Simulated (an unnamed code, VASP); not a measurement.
# Mg5ZnO6 in VASP and in the unnamed code

```xyz
12
Lattice="3.0186 0.0000 0.0000 -1.5093 2.6142 0.0000 0.0000 0.0000 14.7688" Properties=species:S:1:pos:R:3 pbc="T T T"
Mg    0.0000    1.7428   12.2921
Mg    1.5093    0.8714    2.4767
Mg    0.0000    1.7428    4.9312
Mg    0.0000    0.0000    7.3844
Mg    1.5093    0.8714    9.8376
Zn    0.0000    0.0000    0.0000
O     1.5093    0.8714   13.4898
O     0.0000    1.7428    1.2790
O     0.0000    0.0000    3.7050
O     1.5093    0.8714    6.1579
O     0.0000    1.7428    8.6109
O     0.0000    0.0000   11.0638
```

Alike in both runs: functional PBE; k mesh 12 × 12 × 2; no spin polarisation.

The unnamed code relaxed the structure, and its values are those at the end. VASP's run is a single point on that final structure, the one shown.

```csv
,VASP,unnamed code
version,VASP 6.6.1,unnamed code
potentials or method,"VASP PAW PBE potentials, release 64 (Mg, Zn, O)","scalar-relativistic, plane waves, PAW"
plane-wave cutoff (eV),520,420
occupations,"gaussian, width 0.01 eV",fixed
valence electrons in the cell,58,98
```

|  | VASP | unnamed code | unnamed code less VASP |
| --- | --- | --- | --- |
| gap on the k mesh at the Fermi level (eV) | 3.28 | 3.30 | +0.022 |
| least direct gap on the mesh (eV) | 3.28 | 3.30 | +0.022 |
| pressure (GPa) | -0.4 | 0.0 | +0.45 |
| rms of the force components (eV/Å) | 0.017 | 0.000 | -0.0166 |

VASP's potentials hold 58 valence electrons a cell and the unnamed code's 98, so a difference there can come from the potentials and not from the codes.

How long it took:

|  | VASP | unnamed code |
| --- | --- | --- |
| wall time | not given | 77 s |
| run on | 1 core | 1 thread |
| processor | Intel Xeon 8259CL | Intel Xeon at 2.5 GHz (Skylake/Cascade Lake) |
| launch command | `mpirun -np 1 vasp_std > vasp.out` | `dft run input.yaml --threads 1 --pin off --max-ram 2560MiB --backend cpu --events-out ev --progress --plain --runs-dir out` |

Each time is that of a single run on a shared host, so it is rough. The unnamed code's time covers its whole relaxation, of 3 steps. The unnamed code was a development build. These times show the scale of the cost.
